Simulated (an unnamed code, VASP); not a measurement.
**Bi4Se3: VASP beside the unnamed code**

```
Bi Se
1.0
     6.12494    0.00000    0.00000
     0.00000    6.12494    0.00000
     0.00000    0.00000    6.12494
Bi Se
4 3
Direct
  0.50000 0.00000 0.00000
  0.00000 0.50000 0.00000
  0.00000 0.00000 0.50000
  0.00000 0.00000 0.00000
  0.00000 0.50000 0.50000
  0.50000 0.00000 0.50000
  0.50000 0.50000 0.00000
```

Alike in both runs: functional PBE; k mesh 6 × 6 × 6; occupations gaussian, width 0.1 eV; no spin polarisation.

The unnamed code relaxed the structure, and its values are those at the end. VASP's run is a single point on that final structure, the one shown.

```csv
,VASP,unnamed code
version,VASP 6.6.1,unnamed code
potentials or method,"VASP PAW PBE potentials, release 64 (Bi_d, Se), cutoff 520 eV","scalar-relativistic, plane waves, PAW"
valence electrons in the cell,78,108
```

```csv
,VASP,unnamed code,unnamed code less VASP
gap on the k mesh at the Fermi level (eV),none,none,-
pressure (GPa),0.0,0.0,+0.03
```

A gap of «none» marks a metal or a gap that the smearing closes. The functional is the same, so the differences come from potentials, cutoffs and numerics. VASP's potentials hold 78 valence electrons a cell and the unnamed code's 108, so a difference there can come from the potentials and not from the codes.

Neither program's run includes spin-orbit coupling.

Time and hardware:

|  | VASP | unnamed code |
| --- | --- | --- |
| wall time | not given | 84 s |
| run on | 1 core | 1 thread |
| processor | Intel Xeon 6975P-C | Arm Neoverse V2 |
| launch command | `mpirun -np 1 vasp_std > vasp.out` | `dft run input.yaml --threads 1 --pin off --max-ram 2560MiB --backend cpu --events-out ev --progress --plain --runs-dir out` |

Each time is that of a single run on a host shared with other jobs, which can slow it. The unnamed code's time covers its whole relaxation, of 4 steps. The unnamed code was a development build.
